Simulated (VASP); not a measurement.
Here is a VASP 6.6.1 calculation.

INCAR

```
  ALGO = Normal
  EDIFF = 1E-6
  ENCUT = 520
  GGA = PS
  ISIF = 2
  ISMEAR = 0
  IVDW = 12
  LASPH = T
  LCHARG = T
  LELF = T
  LREAL = F
  LVHAR = T
  LWAVE = F
  NBANDS = 11
  NELM = 100
  PREC = Accurate
  SIGMA = 0.03
```

File KPOINTS:

```
k-points
0
Gamma
  18 18 18
```

Contents of POSCAR:

```
C
1.0
    0.0000000000      2.0715666573      3.8821846542
    1.1968111797      0.0000000000      3.8821846542
    1.1968111797      2.0715666573      0.0000000000
C
2
Direct
    0.1667066167      0.8332933833      0.1667066167
    0.8332933833      0.1667066167      0.8332933833
```

Potentials or basis: VASP PAW PBE potentials, release 64 (C).

Run with:

```console
$ cat potpaw_PBE.64/C/POTCAR > POTCAR
$ mpirun -np 1 vasp_std > vasp.out
```

(1) Estimate the pressure.

(2) Estimate the dispersion energy per atom.

(3) What does it give for the largest force?

## Answers

(1) 23.1 GPa.

(2) -0.092 eV.

(3) 0.007 eV/Å.

Caveat: the stress differs along the axes, from -2 to 36 GPa; the PAW data sets were made with another functional, which shifts forces and pressure a little.

The PBEsol+D3(BJ) single point behind this (2 atoms in its input) took 3.1 min of wall time on one MPI rank of Intel Xeon Platinum 8488C (Sapphire Rapids). The host was shared, so the time is rough.
